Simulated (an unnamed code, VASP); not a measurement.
One calculation of ZrC, two programs

```
CELL_PARAMETERS angstrom
-2.52670 0.00022 -2.52391
-2.51989 -5.16230 2.51754
-2.52682 5.17340 2.52358
ATOMIC_POSITIONS crystal
Zr 0.00016 0.74984 0.25052
Zr 0.50017 0.24985 0.25033
Zr 0.49993 0.75006 0.75055
Zr 0.99967 0.25000 0.75028
C 0.50029 0.87508 0.12485
C 0.00028 0.37482 0.12431
C 0.99990 0.87505 0.62456
C 0.49961 0.37531 0.62460
```

Change from the starting cell: cell x4, atoms moved at random (sigma 0.15 Å) and cell strained at random (1.5 %), then relaxed without symmetry.

Alike in both runs: functional PBE; k mesh 4 × 2 × 2; occupations gaussian, width 0.1 eV; no spin polarisation.

The unnamed code relaxed the structure, and its values are those at the end. VASP's run is a single point on that final structure, the one shown.

|  | VASP | unnamed code |
| --- | --- | --- |
| version | VASP 6.6.1 | unnamed code |
| potentials or method | VASP PAW PBE potentials, release 64 (Zr_sv, C) | scalar-relativistic, plane waves, PAW |
| plane-wave cutoff (eV) | 520 | 420 |
| valence electrons in the cell | 64 | 64 |

VASP gave:

* gap on the k mesh at the Fermi level (eV): 0.48
* least direct gap on the mesh (eV): 0.48
* pressure (GPa): 0.1
* rms of the force components (eV/Å): 0.004

Problem. Which values does the unnamed code return?

Solution. gap on the k mesh at the Fermi level (eV): 0.48; least direct gap on the mesh (eV): 0.48; pressure (GPa): 0.0; rms of the force components (eV/Å): 0.004.

The k mesh is coarse, so the values compare programs but aren't converged.

Run times:

- unnamed code: 40 s of wall time on 1 thread of an AMD EPYC 7R43 (Zen 3), started by `dft run input.yaml --threads 1 --pin off --max-ram 2048MiB --backend cpu --events-out ev --progress --plain --runs-dir out`.

Each time is that of a single run on a shared host, so it is rough. The unnamed code's time covers its whole relaxation, of 7 steps. The unnamed code was a development build.
